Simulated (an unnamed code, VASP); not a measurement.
**Two plane-wave programs on Cr**

```xyz
2
Lattice="-2.2461 2.2461 1.2242 2.2461 -2.2461 1.2242 2.2461 2.2461 -1.2242" Properties=species:S:1:pos:R:3 pbc="T T T"
Cr    0.0000    0.0000    0.0000
Cr    0.0000    2.2461    0.6121
```

Alike in both runs: task relaxation of cell and atoms; functional PBE; k mesh 26 × 26 × 26; occupations gaussian, width 0.1 eV; no spin polarisation.

```csv
,VASP,unnamed code
version,VASP 6.6.1,unnamed code
potentials or method,"VASP PAW PBE potentials, release 64 (Cr_pv)","scalar-relativistic, plane waves, PAW"
plane-wave cutoff (eV),600,420
valence electrons in the cell,24,28
```

```csv
,VASP,unnamed code,unnamed code less VASP
"gap on the k mesh at the Fermi level, each at its own relaxed structure (eV)",none,none,-
relaxed volume (Å³/atom),12.32,12.34,+0.021
relaxed length of the cell vector where the two differ most in proportion (Å),3.404,3.406,+0.0014
```

A gap of «none» marks a metal or a gap that the smearing closes. VASP's potentials hold 24 valence electrons a cell and the unnamed code's 28, so a difference there can come from the potentials and not from the codes.
